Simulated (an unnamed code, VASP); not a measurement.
**PtSe2: VASP beside the unnamed code**

```
CELL_PARAMETERS angstrom
3.66239 0.00000 0.00000
-1.83119 3.17172 0.00000
0.00000 0.00000 23.70000
ATOMIC_POSITIONS crystal
Se 0.00000 0.00000 0.56712
Se 0.33333 0.66667 0.68078
Pt 0.66667 0.33333 0.62381
```

Alike in both runs: task single point; functional PBE; dispersion D3(BJ); k mesh 12 × 12 × 1; occupations gaussian, width 0.04 eV; no spin polarisation.

|  | VASP | unnamed code |
| --- | --- | --- |
| version | VASP 6.6.1 | unnamed code |
| potentials or method | VASP PAW PBE potentials, release 64 (Se, Pt) | scalar-relativistic, plane waves, PAW |
| plane-wave cutoff (eV) | 400 | 420 |
| valence electrons in the cell | 22 | 50 |

The unnamed code gave:

| Property | Result |
| --- | --- |
| gap on the k mesh at the Fermi level (eV) | 1.33 |
| least direct gap on the mesh (eV) | 1.64 |
| rms of the force components (eV/Å) | 0.029 |

Task: Which values does VASP return?

Result: gap on the k mesh at the Fermi level (eV): 1.32; least direct gap on the mesh (eV): 1.64; rms of the force components (eV/Å): 0.029.

VASP's potentials hold 22 valence electrons a cell and the unnamed code's 50, so a difference there can come from the potentials and not from the codes. The unnamed code's warnings: xc potential rough in thin density.

Neither program's run includes spin-orbit coupling.

Time and hardware:

- unnamed code: 9.9 s of wall time on 2 threads of an Arm Neoverse V2, started by `dft run input.yaml --threads 2 --pin off --max-ram 5120MiB --backend cpu --events-out ev --progress --plain --runs-dir out`.

Each run was timed once on a shared host, so it is rough. A time includes anything else that the run computed. The unnamed code was a development build. These times show the scale of the cost.
